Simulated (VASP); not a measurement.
# Al2Ru (I4/mmm) in VASP: further runs

The runs below take Al2Ru through single point, with PBEsol.

All numbers are computed with VASP 6.6.1; they aren't measurements. Logs are shortened: lines on timing, memory, paths and dates and some standing lists are left out, and cuts for length are marked.

**1. The cell of the first run**

The structure is tetragonal, space group I4/mmm (No. 139). The conventional cell has a = 3.121 Å, b = 3.121 Å, c = 8.423 Å, α = 90.00°, β = 90.00°, γ = 90.00°. Within 3.4 Å of Al (site symmetry 4mm) lie 5 Ru at 2.58 to 2.87 Å and 9 Al at 2.68 to 3.12 Å. Ru (site symmetry 4/mmm) has 10 Al at 2.58 to 2.87 Å and 4 Ru at 3.12 Å within 3.4 Å.

**2. Single point, PBEsol**

INCAR reads:

```
  ALGO = Fast
  EDIFF = 1E-6
  ENCUT = 520
  GGA = PS
  ISIF = 2
  ISMEAR = 0
  LASPH = True
  LCHARG = False
  LREAL = False
  LWAVE = False
  NBANDS = 17
  NELM = 60
  PREC = Accurate
  SIGMA = 0.1
```

KPOINTS reads:

```
k-points
0
Gamma
  18 18 18
```

POSCAR reads:

```
Al2Ru
1.0
   -1.5606788816      1.5606788816      4.2115520757
    1.5606788816     -1.5606788816      4.2115520757
    1.5606788816      1.5606788816     -4.2115520757
Al Ru
2 1
Direct
    0.6590760825      0.6590760825      0.0000000000
    0.3409239175      0.3409239175      0.0000000000
    0.0000000000      0.0000000000      0.0000000000
```

Potentials or basis: VASP PAW PBE potentials, release 64 (Al, Ru_pv).

On the command line:

```
> cat potpaw_PBE.64/Al/POTCAR potpaw_PBE.64/Ru_pv/POTCAR > POTCAR
> mpirun -np 1 vasp_std > vasp.out
```

OUTCAR:

```text
EDIFF = 1E-6
   ENCUT = 520
   GGA = PS
   ISIF = 2
   ISMEAR = 0
   LASPH = True
   LREAL = False
   NELM = 60
   PREC = Accurate

 ion  position               nearest neighbor table
   1  0.659  0.659  0.000-   3 2.58   3 2.58   3 2.58   3 2.58   2 2.68   2 2.69   2 2.69   2 2.69
                             2 2.69   3 2.87
   2  0.341  0.341  0.000-   3 2.58   3 2.58   3 2.58   3 2.58   1 2.68   1 2.69   1 2.69   1 2.69
                             1 2.69   3 2.87
   3  0.000  0.000  0.000-   1 2.58   1 2.58   2 2.58   1 2.58   2 2.58   2 2.58   1 2.58   2 2.58
                             1 2.87   2 2.87

  LATTYP: Found a body centered tetragonal cell.
 ALAT       =     3.1213577632
 C/A-ratio  =     2.6985385177

  Lattice vectors:

 A1 = (  -1.5606788816,   1.5606788816,   4.2115520757)
 A2 = (   1.5606788816,  -1.5606788816,   4.2115520757)
 A3 = (   1.5606788816,   1.5606788816,  -4.2115520757)

Analysis of symmetry for initial positions (statically):
=====================================================================
 Subroutine PRICEL returns:
 Original cell was already a primitive cell.

 Routine SETGRP: Setting up the symmetry group for a
 body centered tetragonal supercell.

 Subroutine GETGRP returns: Found 16 space group operations
 (whereof 16 operations were pure point group operations)
 out of a pool of 16 trial point group operations.

The static configuration has the point symmetry D_4h.

Analysis of symmetry for dynamics (positions and initial velocities):
=====================================================================
 Subroutine PRICEL returns:
 Original cell was already a primitive cell.

 Routine SETGRP: Setting up the symmetry group for a
 body centered tetragonal supercell.

 Subroutine GETGRP returns: Found 16 space group operations
 (whereof 16 operations were pure point group operations)
 out of a pool of 16 trial point group operations.

The dynamic configuration has the point symmetry D_4h.

 Subroutine INISYM returns: Found 16 space group operations
 (whereof 16 operations are pure point group operations),
 and found     1 'primitive' translations

----------------------------------------------------------------------------------------

                                     Primitive cell

  volume of cell :      41.0326

  direct lattice vectors                    reciprocal lattice vectors
    -1.560678882  1.560678882  4.211552076     0.000000000  0.320373400  0.118721077
     1.560678882 -1.560678882  4.211552076     0.320373400  0.000000000  0.118721077
     1.560678882  1.560678882 -4.211552076     0.320373400  0.320373400  0.000000000

  length of vectors
     4.754851000  4.754851000  4.754851000     0.341663299  0.341663299  0.453076408

  position of ions in fractional coordinates (direct lattice)
     0.659076083  0.659076083  0.000000000
     0.340923917  0.340923917  0.000000000
     0.000000000  0.000000000  0.000000000

  ion indices of the primitive-cell ions
   primitive index   ion index
                 1           1
                 2           2
                 3           3

----------------------------------------------------------------------------------------

 KPOINTS: k-points

Automatic generation of k-mesh.
 Grid dimensions read from file:
 generate k-points for:   18   18   18

 Generating k-lattice:

  Cartesian coordinates                     Fractional coordinates (reciprocal lattice)
     0.000000000  0.017798522  0.006595615     0.055555556 -0.000000000  0.000000000
     0.017798522  0.000000000  0.006595615    -0.000000000  0.055555556  0.000000000
     0.017798522  0.017798522  0.000000000     0.000000000  0.000000000  0.055555556

  Length of vectors
     0.018981294  0.018981294  0.025170912

  Shift w.r.t. Gamma in fractional coordinates (k-lattice)
     0.000000000  0.000000000  0.000000000

 Subroutine IBZKPT returns following result:
 ===========================================

 Found    480 irreducible k-points:

 Following reciprocal coordinates:
            Coordinates               Weight
  0.000000  0.000000  0.000000      1.000000
  0.055556 -0.000000  0.000000      8.000000
  0.111111 -0.000000  0.000000      8.000000
  0.166667 -0.000000  0.000000      8.000000
  0.222222 -0.000000  0.000000      8.000000
  0.277778  0.000000  0.000000      8.000000
[... 16 lines left out ...]
 -0.277778  0.055556  0.000000     16.000000
 -0.222222  0.055556 -0.000000     16.000000
 [... further k-points ...]
   k-points           NKPTS =    480   k-points in BZ     NKDIM =    480   number of bands    NBANDS=     17
   number of dos      NEDOS =    301   number of ions     NIONS =      3
   total plane-waves  NPLWV =  46656
   dimension x,y,z NGX =    36 NGY =   36 NGZ =   36
   dimension x,y,z NGXF=    72 NGYF=   72 NGZF=   72
   ions per type =               2   1
   NGX,Y,Z   is equivalent  to a cutoff of  12.59, 12.59, 12.59 a.u.
   NGXF,Y,Z  is equivalent  to a cutoff of  25.17, 25.17, 25.17 a.u.
 SYSTEM =  unknown system
   PREC   = accura    normal or accurate (medium, high low for compatibility)
   ISTART =      0    job   : 0-new  1-cont  2-samecut
   ICHARG =      2    charge: 1-file 2-atom 10-const
   ISPIN  =      1    spin polarized calculation?
   LNONCOLLINEAR =      F non collinear calculations
   LSORBIT =      F    spin-orbit coupling
   LASPH  =      T    aspherical Exc in radial PAW
   ENCUT  =  520.0 eV  38.22 Ry    6.18 a.u.   8.84  8.84  8.84*2*pi/ulx,y,z
   NELM   =     60;   NELMIN=  2; NELMDL= -5     # of ELM steps
   EDIFF  = 0.1E-05   stopping-criterion for ELM
   LREAL  =      F    real-space projection
   EDIFFG = 0.1E-04   stopping-criterion for IOM
   NSW    =      0    number of steps for IOM
   IBRION =     -1    ionic relax: 0-MD 1-quasi-New 2-CG
   NFREE  =      0    steps in history (QN), initial steepest desc. (CG)
   ISIF   =      2    stress and relaxation
   ISYM   =      2    0-nonsym 1-usesym 2-fastsym
   POTIM  = 0.5000    time-step for ionic-motion
   TEBEG  =    0.0;   TEEND  =   0.0 temperature during run
   PSTRESS=    0.0 pullay stress
   NELECT =      20.0000    total number of electrons
   NUPDOWN=      -1.0000    fix difference up-down
   EMIN   =  10.00;   EMAX   =-10.00  energy-range for DOS
   EFERMI =   0.00;   METHOD = LEGACY
   ISMEAR =     0;   SIGMA  =   0.10  broadening in eV -4-tet -1-fermi 0-gaus
   EFERMI_NEDOS =   21; number of points for ismear=-14 and -15
   IALGO  =     68    algorithm
   IMIX   =      4    mixing-type and parameters
     AMIX     =   0.40;   BMIX     =  1.00
     AMIX_MAG =   1.60;   BMIX_MAG =  1.00
  volume/ion in A,a.u.               =      13.68        92.30
  Fermi-wavevector in a.u.,A,eV,Ry     =   1.288373  2.434673 22.584391  1.659906
  Thomas-Fermi vector in A             =   2.420331
   LORBIT       =      0    0 simple, 1 ext, 2 COOP (PROOUT), +10 PAW based schemes
   GGA     = PS    functional components
   LHFCALC =     F    Hartree Fock is set to
   AEXX    =    0.0000 exact exchange contribution
   IVDW    =     0    specifies the selected vdW correction
   LEPSILON=     F    determine dielectric tensor
   LRPA    =     F    only Hartree local field effects (RPA)
 non-spin polarized calculation
 RMM-DIIS sequential band-by-band and
 Gauss-broadening in eV      SIGMA  =   0.10
  energy-cutoff  :      520.00
  volume of cell :       41.03
 maximum number of plane-waves:      1122
   NGX = 17   NGY = 17   NGZ = 17

 number of electron      19.9999999 magnetization

 Free energy of the ion-electron system (eV)
  ---------------------------------------------------
  ext. energy  EPLUGINS =         0.00000000
  ---------------------------------------------------
  free energy    TOTEN  =       -20.32943981 eV

  energy without entropy =      -20.32811472  energy(sigma->0) =      -20.32877727

 E-fermi :  10.5594     XC(G=0): -12.0312

 val. band max:       10.5549752915   @ k =  -0.2778   0.1667   0.0556
 cond. band min:      10.5641471751   @ k =  -0.2778   0.2222   0.0000
 fundamental gap:      0.0091718836
 Fermi energy:        10.5593659550

 k-point     1 :       0.0000    0.0000    0.0000
  band No.  band energies     occupation
      1     -32.0331      2.00000
      2     -32.0331      2.00000
      3     -31.9471      2.00000
      4      -0.3838      2.00000
      5       5.1092      2.00000
      6       6.7060      2.00000
[... 9 lines left out ...]
     16      16.8019      0.00000
     17      18.2902      0.00000

 k-point     2 :       0.0556   -0.0000    0.0000
  band No.  band energies     occupation
      1     -32.0371      2.00000
      2     -32.0327      2.00000
      3     -31.9468      2.00000
      4      -0.3257      2.00000
      5       5.1359      2.00000
      6       6.7266      2.00000
[... 9 lines left out ...]
     16      17.0726      0.00000
     17      18.8225      0.00000

 k-point     3 :       0.1111   -0.0000    0.0000
  band No.  band energies     occupation
      1     -32.0488      2.00000
      2     -32.0317      2.00000
      3     -31.9456      2.00000
      4      -0.1524      2.00000
      5       5.2111      2.00000
      6       6.7819      2.00000
[... 9 lines left out ...]
     16      17.5754      0.00000
     17      19.9136      0.00000

 k-point     4 :       0.1667   -0.0000    0.0000
  band No.  band energies     occupation
      1     -32.0667      2.00000
      2     -32.0302      2.00000
      3     -31.9440      2.00000
      4       0.1325      2.00000
      5       5.3184      2.00000
      6       6.8394      2.00000
[... 9 lines left out ...]
     16      18.2447      0.00000
     17      21.1131      0.00000
[... 343 lines left out ...]
      1     -32.1330      2.00000
      2     -32.0283      2.00000
      3     -31.9371      2.00000
      4       1.5681      2.00000
      5       5.4283      2.00000
      6       6.4127      2.00000
[... 9 lines left out ...]
     16      19.8306      0.00000
     17      20.4726      0.00000

 k-point    23 :      -0.2778    0.0556    0.0000
  band No.  band energies     occupation
      1     -32.1113      2.00000
      2     -32.0302      2.00000
      3     -31.9391      2.00000
      4       1.0025      2.00000
      5       5.6288      2.00000
      6       6.5155      2.00000
[... 9 lines left out ...]
     16      19.2913      0.00000
     17      20.9025      0.00000

 k-point    24 :      -0.2222    0.0556   -0.0000
  band No.  band energies     occupation
      1     -32.0881      2.00000
      2     -32.0323      2.00000
      3     -31.9414      2.00000
      4       0.5257      2.00000
      5       5.5924      2.00000
      6       6.7684      2.00000
[... 9 lines left out ...]
     16      18.7714      0.00000
     17      21.5052      0.00000

 [... further k-points ...]
[... 5 lines left out ...]
  --------------------------------------------------------------------------------------
  -------------------------------------------------------------------------------------
  Total        0.0171599      0.0171599      0.0239670      0.0000000      0.0000000      0.0000000
  in kB        0.6700341      0.6700341      0.9358269      0.0000000      0.0000000      0.0000000
  external PRESSURE =       0.7586317 kB  Pullay stress =       0.0000000 kB

 VOLUME and BASIS-vectors are now :
 -----------------------------------------------------------------------------
  energy-cutoff  :      520.00
  volume of cell :       41.03
      direct lattice vectors                 reciprocal lattice vectors
    -1.560678882  1.560678882  4.211552076     0.000000000  0.320373400  0.118721077
     1.560678882 -1.560678882  4.211552076     0.320373400  0.000000000  0.118721077
     1.560678882  1.560678882 -4.211552076     0.320373400  0.320373400  0.000000000

 POSITION                                       TOTAL-FORCE (eV/Angst)
 -----------------------------------------------------------------------------------
      0.00000      0.00000      5.55147         0.000000     -0.000000      0.002637
      0.00000      0.00000      2.87164         0.000000      0.000000     -0.002637
      0.00000      0.00000      0.00000        -0.000000     -0.000000      0.000000
 -----------------------------------------------------------------------------------
    total drift:                                0.000000     -0.000000      0.000000

  FREE ENERGIE OF THE ION-ELECTRON SYSTEM (eV)
  ---------------------------------------------------
  free  energy   TOTEN  =       -20.3294398122 eV

  energy  without entropy=      -20.3281147248  energy(sigma->0) =      -20.32877727
```

Wall time 3.5 min (1 thread of Intel Xeon 6975P-C (Granite Rapids), shared host); peak memory 0.47 GiB.

Results:

* Free energy: -20.3294 eV
* Pressure: 0.1 GPa
* Band gap on the k mesh: zero (bands 10 and 11 overlap by 0.18 eV)

Forces on the atoms (eV/Å):
```
Al   0.000  0.000  0.003
Al   0.000  0.000 -0.003
Ru   0.000  0.000  0.000
```

Levels at points of the mesh, in eV from the Fermi level:
| k point | band 7 | band 8 | band 9 | band 10 | band 11 | band 12 | band 13 | band 14 |
| --- | --- | --- | --- | --- | --- | --- | --- | --- |
| (0.00, 0.00, 0.00) | -2.01 | -2.01 | -1.96 | -0.98 | 2.42 | 4.65 | 6.09 | 6.09 |
| (0.50, 0.00, 0.00) | -2.94 | -2.75 | -2.58 | -1.44 | 0.57 | 3.06 | 5.12 | 6.98 |
| (0.50, 0.50, 0.00) | -3.43 | -3.11 | -1.28 | -0.36 | 0.26 | 1.83 | 2.02 | 4.78 |
| (0.50, 0.50, 0.50) | -2.63 | -1.57 | -1.57 | -0.95 | 3.13 | 3.13 | 6.29 | 6.52 |

Caveat: the PAW data sets were made with another functional, which shifts forces and pressure a little.

**3. Single point, PBEsol (14.09 Å³/atom)**

This run uses another cell than the first one, of 14.09 Å³/atom.

INCAR reads:

```
SYSTEM = Al2Ru
PREC = Accurate
ENCUT = 520
EDIFF = 1E-7
ISMEAR = 0
SIGMA = 0.1
LREAL = .FALSE.
LASPH = .TRUE.
NELM = 60
ALGO = Fast
ISIF = 2
LWAVE = .FALSE.
LCHARG = .TRUE.
GGA = PS
LELF = .TRUE.
LVHAR = .TRUE.
NBANDS = 17
```

KPOINTS reads:

```
regular mesh
0
G
  18 18 18
  0 0 0
```

POSCAR reads:

```
Al2Ru
1.0
   -1.5752458726      1.5752458726      4.2580406831
    1.5752458726     -1.5752458726      4.2580406831
    1.5752458726      1.5752458726     -4.2580406831
Al Ru
2 1
Direct
    0.6583889244      0.6583889244      0.0000000000
    0.3416110756      0.3416110756      0.0000000000
    0.0000000000      0.0000000000      0.0000000000
```

Potentials or basis: VASP PAW PBE potentials, release 64 (Al, Ru_pv).

On the command line:

```
> cat potpaw_PBE.64/Al/POTCAR potpaw_PBE.64/Ru_pv/POTCAR > POTCAR
> mpirun -np 1 vasp_std > vasp.out
```

Run time: 5.8 min. Hardware: 1 thread of AMD EPYC 9R45 (Zen 5), shared host; peak memory 0.44 GiB.

It converged, with:

- Free energy: -20.3107 eV
- Pressure: -4.9 GPa
- Band gap on the k mesh: zero (bands 10 and 11 overlap by 0.19 eV)

Levels at points of the mesh, in eV from the Fermi level:
```csv
k point,band 6,band 7,band 8,band 9,band 10,band 11,band 12,band 13,band 14,band 15
"(0.00, 0.00, 0.00)",-3.72,-1.97,-1.94,-1.94,-0.97,2.29,4.72,5.95,5.95,6.11
"(0.50, 0.00, 0.00)",-4.51,-2.84,-2.71,-2.51,-1.39,0.52,2.92,5.04,6.90,8.33
"(0.50, 0.50, 0.00)",-3.40,-3.32,-3.00,-1.29,-0.37,0.22,1.72,1.98,4.73,5.13
"(0.50, 0.50, 0.50)",-3.87,-2.53,-1.52,-1.52,-0.94,3.08,3.08,6.28,6.35,8.28
```

Caveat: the cell stands under tension; the PAW data sets were made with another functional, which shifts forces and pressure a little.

**4. Single point, PBEsol (14.50 Å³/atom)**

This run uses another cell than the first one, of 14.50 Å³/atom.

INCAR reads:

```
PREC     = Accurate       # precision mode
ENCUT    = 520            # plane-wave cutoff, eV
EDIFF    = 1E-7           # SCF threshold, eV
ISMEAR   = 0              # smearing method
SIGMA    = 0.1            # smearing width, eV
LREAL    = F              # projectors in reciprocal space
LASPH    = T              # aspherical terms in the spheres
NELM     = 100            # most SCF steps
ALGO     = Fast           # electronic algorithm
ISIF     = 2              # what is computed and relaxed
LWAVE    = F              # write WAVECAR
LCHARG   = T              # write CHGCAR
GGA      = PS             # functional
LELF     = T              # ELF
LVHAR    = T            
NBANDS   = 17             # bands
```

KPOINTS reads:

```
regular mesh
0
Gamma
  18 18 18
```

POSCAR reads:

```
Al2Ru
1.0
   -1.5891795957      1.5891795957      4.3055554554
    1.5891795957     -1.5891795957      4.3055554554
    1.5891795957      1.5891795957     -4.3055554554
Al Ru
2 1
Direct
    0.6576274862      0.6576274862      0.0000000000
    0.3423725138      0.3423725138      0.0000000000
    0.0000000000      0.0000000000      0.0000000000
```

On the command line:

```
> cat potpaw_PBE.64/Al/POTCAR potpaw_PBE.64/Ru_pv/POTCAR > POTCAR
> mpirun -np 1 vasp_std > vasp.out
```

Run time: 5.7 min. Hardware: 1 thread of AMD EPYC 9R45 (Zen 5), shared host; peak memory 0.45 GiB.

Results (log left out):

| Item | Value |
| --- | --- |
| Free energy | -20.2569 eV |
| Pressure | -9.1 GPa |
| Band gap on the k mesh | zero (bands 10 and 11 overlap by 0.21 eV) |

Levels at points of the mesh, in eV from the Fermi level:
```
           k point  band 6  band 7  band 8  band 9  band 10  band 11  band 12  band 13  band 14  band 15
(0.00, 0.00, 0.00)   -3.59   -1.99   -1.88   -1.88    -0.95     2.17     4.79     5.82     5.82     5.99
(0.50, 0.00, 0.00)   -4.41   -2.74   -2.66   -2.44    -1.34     0.47     2.77     4.95     6.82     8.21
(0.50, 0.50, 0.00)   -3.30   -3.22   -2.89   -1.29    -0.38     0.19     1.63     1.95     4.68     4.91
(0.50, 0.50, 0.50)   -3.73   -2.43   -1.48   -1.48    -0.93     3.04     3.04     6.17     6.28     8.06
```

Caveat: the cell stands under tension; the PAW data sets were made with another functional, which shifts forces and pressure a little.

(Part 1 of 2 ends here.)

The gap in the log of VASP goes by the Fermi energy; the results here count the filled bands.